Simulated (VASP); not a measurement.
Input of a VASP 6.6.1 run:

Contents of INCAR:

```
ALGO = Normal
EDIFF = 1E-7
EDIFFG = -0.08
ENCUT = 500
GGA = PE
GGA_COMPAT = F
IBRION = 2
ISIF = 3
ISMEAR = 0
LASPH = T
LCHARG = F
LREAL = F
LWAVE = F
NELM = 120
NELMIN = 4
NSW = 36
PREC = Accurate
SIGMA = 0.2
```

The input KPOINTS:

```
k-points
0
Gamma
  5 5 2
```

The input POSCAR:

```
Al3BSb2
1.0
    4.0234187800      0.0000000000      0.0000000000
   -2.0117093900      3.4843828700      0.0000000000
    0.0000000000      0.0000000000      8.6634591300
Al B Sb
3 1 2
Direct
    0.0000000000      0.0000000000      0.5000000000
    0.6666666700      0.3333333300      0.0000000000
    0.6666666700      0.3333333300      0.5000000000
    0.0000000000      0.0000000000      0.0000000000
    0.3333333300      0.6666666700      0.2422890100
    0.3333333300      0.6666666700      0.7577109900
```

Potentials or basis: VASP PAW PBE potentials, release 64 (Al, B, Sb).

Launch:

```console
$ cat potpaw_PBE.64/Al/POTCAR potpaw_PBE.64/B/POTCAR potpaw_PBE.64/Sb/POTCAR > POTCAR
$ mpirun -np 1 vasp_std > vasp.out
```

Task: Predict the band gap on the k mesh.

Result: Zero (bands 11 and 12 overlap by 1.62 eV).

Task: Predict the space group after relaxing (to 0.1 Å).

Result: P-6m2 (No. 187).

Task: Estimate the relaxed volume.

Result: 20.10 Å³/atom.

The path:
```
step  energy change (eV)  largest force (eV/Å)  pressure (GPa)  volume (Å³)
   1              0.0000                0.1449            1.67       121.45
   2             -0.2179                0.1460           -1.49       125.04
   3             -0.2289                0.1504           -2.18       125.94
   4             -0.2823                0.1479           -0.28       121.35
   5             -0.2846                0.1408            0.25       120.26
   6             -0.2846                0.1400            0.30       120.15
   7             -0.2875                0.1051            0.11       120.36
   8             -0.2884                0.0670           -0.09       120.61
```

Caveat: the k points lie up to 0.39 Å⁻¹ apart in the final cell, too coarse for converged energies and pressures of a metal; spin-orbit coupling is left out, which moves the levels of the heavy elements; the relaxation stopped at a loose force limit of 0.08 eV/Å, so its end isn't a converged minimum.

Time and hardware: the PBE cell relaxation behind this (6 atoms in its input) took 65 s on one MPI rank of AMD EPYC 9R45 (Zen 5). The host was shared, so the time is rough.
